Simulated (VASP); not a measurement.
Set up this calculation in VASP 6.6.1, as the native input.

* Task: single point
* Functional: PBEsol
* Potentials or basis: VASP PAW PBE potentials, release 64 (Au)
* Cutoff: 520 eV
* k mesh: 20 × 20 × 10
* Occupations: gaussian, width 0.15 eV
* Spin: no spin polarisation
* Dipole correction: no
* Further INCAR settings: ALGO = Fast; EDIFF = 1e-06; NBANDS = 18

The structure of Au lies in POSCAR:

```
Au
1.0
    1.5242147622     -2.7604076670      0.0000000000
    1.5242147622      2.7604076670      0.0000000000
    0.0000000000      0.0000000000      5.2846231788
Au
2
Direct
    0.6653279700      0.3346720300      0.2500000000
    0.3346720300      0.6653279700      0.7500000000
```

This cell differs from its parent crystal: strain +0.080 along x and y, +0.080 along z.

One way to write it, as run:

INCAR

```
SYSTEM = Au
  PREC = Accurate
  ENCUT = 520
  EDIFF = 1E-6
  ISMEAR = 0
  SIGMA = 0.15
  LREAL = .FALSE.
  LASPH = .TRUE.
  NELM = 100
  ALGO = Fast
  ISIF = 2
  LWAVE = .FALSE.
  LCHARG = .FALSE.
  GGA = PS
  NBANDS = 18
```

KPOINTS

```
regular mesh
0
G
  20 20 10
  0 0 0
```

Potentials or basis: VASP PAW PBE potentials, release 64 (Au).

The run is started by

```sh
$ cat potpaw_PBE.64/Au/POTCAR > POTCAR
$ mpirun -np 1 vasp_std > vasp.out
```

It gave:

```
Pressure               : -20.9 GPa
Largest force          : 0.022 eV/Å
Band gap on the k mesh : zero (bands 11 and 12 overlap by 5.11 eV)
```

Caveat: the cell differs from its parent crystal (strain +0.080 along x and y, +0.080 along z); the cell stands under tension; the PAW data sets were made with another functional, which shifts forces and pressure a little; spin-orbit coupling is left out, which moves the levels of the heavy elements.

It took 6.6 min on 1 thread of Oxide Virtual Turin-like Processor, with other jobs on the host, peak memory 0.48 GiB.
